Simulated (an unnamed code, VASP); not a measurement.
**One calculation of WC, two programs**

```xyz
10
Lattice="2.8276 0.0000 0.0000 0.0000 2.8984 0.0000 0.0000 0.0000 26.7138" Properties=species:S:1:pos:R:3 pbc="T T T"
W     0.0000    1.4492    7.5000
W     0.0000    0.0000   10.0101
W     0.0000    1.4492   12.5202
W     0.0000    0.0000   15.0303
W     0.0000    1.4492   17.5404
C     1.4138    1.4492    9.1734
C     1.4138    0.0000   11.6835
C     1.4138    1.4492   14.1936
C     1.4138    0.0000   16.7037
C     1.4138    1.4492   19.2138
```

Alike in both runs: task single point; functional PBEsol; k mesh 12 × 12 × 1; occupations gaussian, width 0.1 eV; no spin polarisation.

```csv
,VASP,unnamed code
version,VASP 6.6.1,unnamed code
potentials or method,"VASP PAW PBE potentials, release 64 (W_sv, C)","scalar-relativistic, plane waves, PAW"
plane-wave cutoff (eV),520,420
valence electrons in the cell,90,90
```

```tsv
	VASP	unnamed code	unnamed code less VASP
gap on the k mesh at the Fermi level (eV)	none	none	-
rms of the force components (eV/Å)	0.716	0.721	+0.0051
```

VASP's potentials were made for PBE, not for PBEsol. A gap of «none» marks a metal or a gap that the smearing closes. The functional is the same, so the differences come from potentials, cutoffs and numerics. The unnamed code's warnings: xc potential rough in thin density.

Neither program's run includes spin-orbit coupling.

Time and hardware:

|  | VASP | unnamed code |
| --- | --- | --- |
| wall time | not given | 151 s |
| run on | 1 core | 1 thread |
| processor | Intel Xeon 6975P-C (Granite Rapids) | Arm Neoverse N1 |
| launch command | `mpirun -np 1 vasp_std > vasp.out` | `dft run input.yaml --threads 1 --pin off --max-ram 2560MiB --backend cpu --events-out ev --progress --plain --runs-dir out` |

Each run was timed once on a shared host, so it is rough. A run may also have computed things that aren't shown. The unnamed code was a development build. These times show the scale of the cost.
